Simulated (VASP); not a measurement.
## Si7Ge: single point with PBEsol

Si7Ge:

```
CELL_PARAMETERS angstrom
5.34999 0.00000 0.00000
0.00000 5.34999 0.00000
0.00000 0.00000 5.52469
ATOMIC_POSITIONS crystal
Si 0.25260 0.25260 0.25260
Si 0.00000 0.50000 0.50000
Si 0.50000 0.50000 0.00000
Si 0.50000 0.00000 0.50000
Si 0.74740 0.25260 0.74740
Si 0.74740 0.74740 0.25260
Si 0.25260 0.74740 0.74740
Ge 0.00000 0.00000 0.00000
```

This cell differs from its parent crystal: biaxial strain in the a-b plane: -2.0 %.

| Property | Result |
| --- | --- |
| Program | VASP 6.6.1 |
| Task | single point |
| Functional | PBEsol |
| Potentials or basis | VASP PAW PBE potentials, release 64 (Si, Ge_d) |
| Cutoff | 520 eV |
| k mesh | 8 × 8 × 8 |
| Occupations | gaussian, width 0.01 eV |
| Spin | no spin polarisation |

```json
{"Pressure": "2.8 GPa", "Largest force": "0.016 eV/Å", "Band gap on the k mesh": "0.12 eV"}
```

Forces on the atoms (eV/Å):
```
Si  -0.001 -0.001 -0.016
Si   0.000  0.000  0.000
Si   0.000  0.000  0.000
Si   0.000  0.000  0.000
Si   0.001 -0.001  0.016
Si   0.001  0.001 -0.016
Si  -0.001  0.001  0.016
Ge   0.000  0.000  0.000
```

Stress tensor (GPa, compression positive):
```
3.83 0.00 0.00
0.00 3.83 0.00
0.00 0.00 0.70
```

Levels at points of the mesh, in eV from the valence-band top:
| k point | band 19 | band 20 | band 21 | band 22 | band 23 | band 24 |
| --- | --- | --- | --- | --- | --- | --- |
| (0.00, 0.00, 0.00) | -0.23 | 0.00 | 0.00 | 0.12 | 0.46 | 0.46 |
| (0.50, 0.00, 0.00) | -2.15 | -2.07 | -2.02 | 0.76 | 0.93 | 2.94 |
| (0.50, 0.50, 0.00) | -1.29 | -1.21 | -1.21 | 2.39 | 2.39 | 2.50 |
| (0.00, 0.00, 0.50) | -1.97 | -1.85 | -1.85 | 1.01 | 1.19 | 2.92 |
| (0.50, 0.00, 0.50) | -1.55 | -1.49 | -1.48 | 2.09 | 2.09 | 2.19 |
| (0.50, 0.50, 0.50) | -1.22 | -1.07 | -1.07 | 0.96 | 1.36 | 1.43 |

Run time: 8.2 min on 1 thread of Intel Xeon 8259CL (shared host), peak memory 0.45 GiB.

Caveat: the cell differs from its parent crystal (biaxial strain in the a-b plane: -2.0 %); the PAW data sets were made with another functional, which shifts forces and pressure a little. A k mesh can miss the band edges.
